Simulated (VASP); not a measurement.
Here is a VASP 6.6.1 calculation.

The input INCAR:

```
SYSTEM = Cu2O
PREC = Accurate ; ENCUT = 600
EDIFF = 1E-6 ; ISMEAR = 0
SIGMA = 0.05 ; LREAL = .FALSE.
LASPH = .TRUE. ; NELM = 200
ALGO = Normal ; ISIF = 2
LWAVE = .FALSE. ; LCHARG = .FALSE.
LMAXMIX = 4 ; LDAU = .TRUE.
LDAUTYPE = 2 ; LDAUL = 2 -1
LDAUU = 4 0 ; LDAUJ = 0 0
LDAUPRINT = 1 ; GGA = PE
NBANDS = 37 ; GGA_COMPAT = .FALSE.
```

The input KPOINTS:

```
Automatic mesh
0
G
  8 8 8
  0 0 0
```

Contents of POSCAR:

```
Cu2O
1.0
    4.3196231415      0.0000000000      0.0000000000
    0.0000000000      4.3196231415      0.0000000000
    0.0000000000      0.0000000000      4.5895995878
Cu O
4 2
Direct
    0.2500000000      0.2500000000      0.2500000000
    0.2500000000      0.7500000000      0.7500000000
    0.7500000000      0.7500000000      0.2500000000
    0.7500000000      0.2500000000      0.7500000000
    0.0000000000      0.0000000000      0.0000000000
    0.5000000000      0.5000000000      0.5000000000
```

Potentials or basis: VASP PAW PBE potentials, release 64 (Cu, O).

Launch:

```console
$ cat potpaw_PBE.64/Cu/POTCAR potpaw_PBE.64/O/POTCAR > POTCAR
$ mpirun -np 1 vasp_std > vasp.out
```

Q: Estimate the pressure.

A: -6.9 GPa.

Q: Predict the band gap on the k mesh.

A: 0.45 eV.

Stress tensor (GPa, compression positive):
```
-6.43  0.00  0.00
 0.00 -6.43  0.00
 0.00  0.00 -7.81
```

Caveat: the cell stands under tension; semilocal functionals underestimate gaps, and a narrow one can read as zero. A k mesh can miss the band edges.

Run time: the PBE+U single point behind this (6 atoms in its input) took 4.4 min of wall time on one MPI rank of Intel Xeon 8259CL. The host was shared with other jobs.
